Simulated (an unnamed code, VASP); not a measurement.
One calculation of Sc, two programs

The input POSCAR:

```
Sc
1.0
   -1.9172054859      1.9172054859      1.7176030000
    1.9172054859     -1.9172054859      1.7176030000
    1.9172054859      1.9172054859     -1.7176030000
Sc
1
Direct
    0.0000000000      0.0000000000      0.0000000000
```

Contents of INCAR.step1:

```
SYSTEM = Sc
PREC = Accurate
ENCUT = 520
ISMEAR = 0
SIGMA = 0.1
LREAL = .FALSE.
LASPH = .TRUE.
NELM = 60
NBANDS = 12
GGA = PE
ALGO = Normal
EDIFF = 1E-4
LWAVE = .TRUE.
LCHARG = .FALSE.
```

Contents of INCAR.step2:

```
SYSTEM = Sc
PREC = Accurate
ENCUT = 520
EDIFF = 1E-6
ISMEAR = 0
SIGMA = 0.1
LREAL = .FALSE.
LASPH = .TRUE.
NELM = 60
ALGO = Normal
ISIF = 2
LWAVE = .FALSE.
LCHARG = .TRUE.
METAGGA = R2SCAN
LMIXTAU = .TRUE.
LELF = .TRUE.
LVHAR = .TRUE.
NBANDS = 12
ISTART = 1
```

KPOINTS

```
Automatic mesh
0
G
  16 16 16
  0 0 0
```

Input for the unnamed code:

```yaml
crystal:
  lattice:
    - [-1.9172054859, 1.9172054859, 1.717603]
    - [1.9172054859, -1.9172054859, 1.717603]
    - [1.9172054859, 1.9172054859, -1.717603]
  atoms:
    - { symbol: Sc, position: [0.0, 0.0, 0.0] }
basis:
  ecutwfc: 500
kpoints:
  mp_grid: { grid: [16, 16, 16] }
hamiltonian:
  xc: r2scan
scf:
  occupations: { method: gaussian, width: 0.1 }
output:
  forces: true
  stress: true
  eigenvalues: true
```

Alike in both runs: task single point; functional r2SCAN; k mesh 16 × 16 × 16; occupations gaussian, width 0.1 eV; no spin polarisation.

|  | VASP | unnamed code |
| --- | --- | --- |
| version | VASP 6.6.1 | unnamed code |
| potentials or method | VASP PAW PBE potentials, release 64 (Sc_sv) | scalar-relativistic, plane waves, PAW |
| plane-wave cutoff (eV) | 520 | 500 |
| valence electrons in the cell | 11 | 11 |

|  | VASP | unnamed code | unnamed code less VASP |
| --- | --- | --- | --- |
| gap on the k mesh at the Fermi level (eV) | none | none | - |
| pressure (GPa) | -0.1 | -0.3 | -0.19 |
| traceless stress, the component that is largest in VASP (GPa) | 1.69 | 1.70 | +0.008 |

VASP's potentials were made for PBE, not for r2SCAN. A gap of «none» marks a metal or a gap that the smearing closes.
